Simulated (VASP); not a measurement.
Input of a VASP 6.6.1 run:

POSCAR

```
SbAu
1.0
    0.0000000000      3.0714390051      3.0714390051
    3.0714390051      0.0000000000      3.0714390051
    3.0714390051      3.0714390051      0.0000000000
Au Sb
1 1
Direct
    0.0000000000      0.0000000000      0.0000000000
    0.2500000000      0.2500000000      0.2500000000
```

Contents of INCAR.step1:

```
SYSTEM = SbAu
ALGO = Normal
EDIFF = 1E-5
ENCUT = 550
GGA = PE
GGA_COMPAT = .False.
ISMEAR = 0
LASPH = .True.
LCHARG = .False.
LREAL = .False.
LWAVE = .True.
NBANDS = 15
NELM = 120
PREC = Accurate
SIGMA = 0.05
```

The input INCAR.step2:

```
SYSTEM = SbAu
ALGO = Normal
EDIFF = 1E-6
ENCUT = 550
GGA_COMPAT = .False.
ISIF = 2
ISMEAR = 0
ISTART = 1
LASPH = .True.
LCHARG = .False.
LMIXTAU = .True.
LREAL = .False.
LWAVE = .False.
METAGGA = R2SCAN
NBANDS = 15
NELM = 120
PREC = Accurate
SIGMA = 0.05
```

KPOINTS

```
k-points
0
Gamma
  10 10 10
  0 0 0
```

Potentials or basis: VASP PAW PBE potentials, release 64 (Au, Sb).

The run is started by

```bash
$ cat potpaw_PBE.64/Au/POTCAR potpaw_PBE.64/Sb/POTCAR > POTCAR
$ cp INCAR.step1 INCAR
$ mpirun -np 1 vasp_std > vasp.out
$ cp INCAR.step2 INCAR
$ mpirun -np 1 vasp_std > vasp.out
```

Problem. Predict the pressure.

Solution. -0.2 GPa.

Problem. Predict the band gap on the k mesh.

Solution. Zero (bands 8 and 9 overlap by 4.06 eV).

Caveat: the PAW data sets were made with another functional, which shifts forces and pressure a little; spin-orbit coupling is left out, which moves the levels of the heavy elements.

Timing: the r2SCAN single point behind this (2 atoms in its input) took 1.8 min (wall time) on one MPI rank of Intel Xeon 8481C. The host was shared with other jobs, which can slow a run.
